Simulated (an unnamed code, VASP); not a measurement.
## Hf: VASP beside the unnamed code

The input INCAR:

```
PREC = Accurate ; ENCUT = 500
EDIFF = 1E-6 ; ISMEAR = 0
SIGMA = 0.05 ; LREAL = F
LASPH = T ; NELM = 120
ALGO = Normal ; ISIF = 2
LWAVE = F ; LCHARG = T
GGA = PE ; LELF = T
LVHAR = T ; NBANDS = 11
GGA_COMPAT = F
```

KPOINTS

```
regular mesh
0
Gamma
  16 16 16
```

POSCAR

```
Hf
1.0
    0.0000000000      2.2412558393      2.2412558393
    2.2412558393      0.0000000000      2.2412558393
    2.2412558393      2.2412558393      0.0000000000
Hf
1
Direct
    0.0000000000      0.0000000000      0.0000000000
```

Input for the unnamed code:

```yaml
crystal:
  lattice:
    - [0.0, 2.2412558393, 2.2412558393]
    - [2.2412558393, 0.0, 2.2412558393]
    - [2.2412558393, 2.2412558393, 0.0]
  atoms:
    - { symbol: Hf, position: [0.0, 0.0, 0.0] }
basis:
  ecutwfc: 600
  ecutrho_ratio: 5
kpoints:
  mp_grid: { grid: [16, 16, 16] }
hamiltonian:
  xc: pbe
scf:
  occupations: { method: gaussian, width: 0.05 }
output:
  forces: true
  stress: true
  eigenvalues: true
```

Alike in both runs: task single point; functional PBE; k mesh 16 × 16 × 16; occupations gaussian, width 0.05 eV; no spin polarisation.

|  | VASP | unnamed code |
| --- | --- | --- |
| version | VASP 6.6.1 | unnamed code |
| potentials or method | VASP PAW PBE potentials, release 64 (Hf_pv) | scalar-relativistic, plane waves, PAW |
| plane-wave cutoff (eV) | 500 | 600 |
| valence electrons in the cell | 10 | 26 |

```csv
,VASP,unnamed code,unnamed code less VASP
pressure (GPa),-0.3,0.2,+0.46
```

With one functional, cell and mesh, what is left measures potentials, basis and numerics. VASP's potentials hold 10 valence electrons a cell and the unnamed code's 26, so a difference there can come from the potentials and not from the codes.

Spin-orbit coupling is off throughout.
